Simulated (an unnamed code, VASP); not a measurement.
## SrTe in VASP and in the unnamed code

The input POSCAR:

```
SrTe
1.0
    0.0000000000      3.7248318017      3.7248318017
    3.7553754224      0.0000000000      3.7248318017
    3.7553754224      3.7248318017      0.0000000000
Sr Te
1 1
Direct
    0.0000000000      0.0000000000      0.0000000000
    0.2500000000      0.2500000000      0.2500000000
```

INCAR.step1

```
PREC = Accurate
ENCUT = 520
ISMEAR = 0
SIGMA = 0.01
LREAL = False
LASPH = True
NELM = 100
NBANDS = 15
GGA = PE
ALGO = Normal
EDIFF = 1E-4
LWAVE = True
LCHARG = False
```

Contents of INCAR.step2:

```
PREC = Accurate
ENCUT = 520
EDIFF = 1E-6
ISMEAR = 0
SIGMA = 0.01
LREAL = False
LASPH = True
NELM = 100
ALGO = Normal
ISIF = 2
LWAVE = False
LCHARG = False
METAGGA = R2SCAN
LMIXTAU = True
NBANDS = 15
ISTART = 1
```

KPOINTS

```
Automatic mesh
0
Gamma
  6 6 6
```

Input for the unnamed code:

```yaml
crystal:
  lattice:
    - [0.0, 3.7248318017, 3.7248318017]
    - [3.7553754224, 0.0, 3.7248318017]
    - [3.7553754224, 3.7248318017, 0.0]
  atoms:
    - { symbol: Sr, position: [0.0, 0.0, 0.0] }
    - { symbol: Te, position: [0.25, 0.25, 0.25] }
kpoints:
  mp_grid: { grid: [6, 6, 6] }
  band_path:
    path:
      - [0.0, 0.0, 0.0]
      - [-0.5, -0.5, 0.0]
      - [-0.375, -0.375, 0.25]
      - [-0.375, 0.0, 0.375]
      - [0.0, 0.0, 0.5]
      - [-0.5, -0.25, 0.25]
    npoints: 1
hamiltonian:
  xc: r2scan
scf:
  occupations: { method: fixed }
  n_extra_bands: 4
output:
  forces: true
  stress: true
  eigenvalues: true
```

Change from the starting cell: uniaxial_x strain +0.8%.

Alike in both runs: task single point; functional r2SCAN; k mesh 6 × 6 × 6; no spin polarisation.

```csv
,VASP,unnamed code
version,VASP 6.6.1,unnamed code
potentials or method,"VASP PAW PBE potentials, release 64 (Sr_sv, Te)","plane waves, PAW"
plane-wave cutoff (eV),520,500
occupations,"gaussian, width 0.01 eV",fixed
valence electrons in the cell,16,26
```

The unnamed code gave:

- gap on the k mesh at the Fermi level (eV): 3.20
- pressure (GPa): -0.2

Question: Estimate VASP's values.

Answer: gap on the k mesh at the Fermi level (eV): 3.20; pressure (GPa): -0.1.

VASP's potentials were made for PBE, not for r2SCAN. VASP's potentials hold 16 valence electrons a cell and the unnamed code's 26, so a difference there can come from the potentials and not from the codes.

Spin-orbit coupling is off throughout.
